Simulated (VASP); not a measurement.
A run of VASP 6.6.1 is set up as follows.

INCAR

```
PREC = Accurate
ENCUT = 600
EDIFF = 1E-6
ISMEAR = 1
SIGMA = 0.1
LREAL = F
LASPH = T
NELM = 120
ALGO = Normal
ISIF = 2
LWAVE = F
LCHARG = F
NBANDS = 18
GGA_COMPAT = F
```

Contents of KPOINTS:

```
regular mesh
0
Gamma
  12 12 10
```

POSCAR

```
Cu
1.0
    2.4931468940      0.0000000000      0.0000000000
    0.0000000000      2.4931468940      0.0000000000
    0.0000000000      0.0000000000      3.5028318642
Cu
2
Direct
    0.0000000000      0.0000000000      0.0000000000
    0.5000000000      0.5000000000      0.5000000000
```

Potentials or basis: VASP PAW LDA potentials, release 64 (Cu).

Command:

```bash
$ cat potpaw_LDA.64/Cu/POTCAR > POTCAR
$ mpirun -np 1 vasp_std > vasp.out
```

(1) What does it give for the pressure?

(2) Predict the band gap on the k mesh.

## Answers

(1) 0.9 GPa.

(2) zero (bands 11 and 12 overlap by 8.59 eV).

The LDA single point behind this (2 atoms in its input) took 51 s of wall time on one MPI rank of virtual AMD Turin. The host was shared, so the time is rough.
